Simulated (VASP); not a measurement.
Here is a VASP 6.6.1 calculation.

File INCAR:

```
ALGO = Normal
EDIFF = 1E-7
EDIFFG = -0.03
ENCUT = 520
GGA = PE
IBRION = 2
ISIF = 2
ISMEAR = -1
ISPIN = 2
LASPH = True
LCHARG = False
LMAXMIX = 4
LORBIT = 11
LREAL = Auto
LWAVE = False
MAGMOM = 0 0 0 0 0 0 0 0 0 0 0 0 0 0 0 0 0 0 1
NELM = 150
NSW = 80
PREC = Accurate
SIGMA = 0.05
```

The input KPOINTS:

```
k-points
0
Gamma
  2 2 1
```

File POSCAR:

```
TiC18
1.0
    7.3980000000      0.0000000000      0.0000000000
   -3.6990000000      6.4068560000      0.0000000000
    0.0000000000      0.0000000000     11.0000000000
C Ti
18 1
Direct
    0.0000000000      0.0000000000      0.0909091000
    0.2222222000      0.1111111000      0.0909091000
    0.0000000000      0.3333333000      0.0909091000
    0.2222222000      0.4444444000      0.0909091000
    0.0000000000      0.6666667000      0.0909091000
    0.2222222000      0.7777778000      0.0909091000
    0.3333333000      0.0000000000      0.0909091000
    0.5555556000      0.1111111000      0.0909091000
    0.3333333000      0.3333333000      0.0909091000
    0.5555556000      0.4444444000      0.0909091000
    0.3333333000      0.6666667000      0.0909091000
    0.5555556000      0.7777778000      0.0909091000
    0.6666667000      0.0000000000      0.0909091000
    0.8888889000      0.1111111000      0.0909091000
    0.6666667000      0.3333333000      0.0909091000
    0.8888889000      0.4444444000      0.0909091000
    0.6666667000      0.6666667000      0.0909091000
    0.8888889000      0.7777778000      0.0909091000
    0.1089452000      0.8899217000      0.2700000000
```

Potentials or basis: VASP PAW PBE potentials, release 64 (C, Ti_sv).

The run is started by

```sh
$ cat potpaw_PBE.64/C/POTCAR potpaw_PBE.64/Ti_sv/POTCAR > POTCAR
$ mpirun -np 4 vasp_std > vasp.out
```

**Question.** Predict the net moment.

**Answer.** -2.99 μB per cell.

**Question.** Predict the energy gained by relaxing.

**Answer.** 41.3 meV/atom.

**Question.** What does it give for the site moments?

**Answer.** C -0.01, +0.00 (each value once); Ti -1.79 μB.

Forces in eV/Å, atoms in the order of the input:
```
C   -0.014 -0.012 -0.009
C    0.006  0.006 -0.010
C    0.008  0.007  0.013
C   -0.010 -0.017  0.010
C   -0.002 -0.007 -0.012
C   -0.003  0.018 -0.012
C    0.024 -0.007 -0.013
C   -0.019  0.003 -0.003
C   -0.001  0.012  0.003
C    0.000 -0.005  0.012
C   -0.016 -0.008 -0.004
C    0.012  0.016  0.013
C   -0.003  0.000  0.013
C   -0.001  0.013  0.003
C    0.003 -0.001  0.012
C    0.005 -0.013  0.000
C    0.017 -0.008  0.003
C   -0.012  0.009 -0.009
Ti   0.005 -0.004 -0.012
```

Caveat: the k points lie up to 0.49 Å⁻¹ apart; there is no dipole correction, which matters where the two faces differ.

The PBE relaxation behind this (19 atoms in its input) took 63 min of wall time on 4 MPI ranks of Intel Xeon Platinum 8259CL (Skylake/Cascade Lake). The host was shared, so the time is rough.
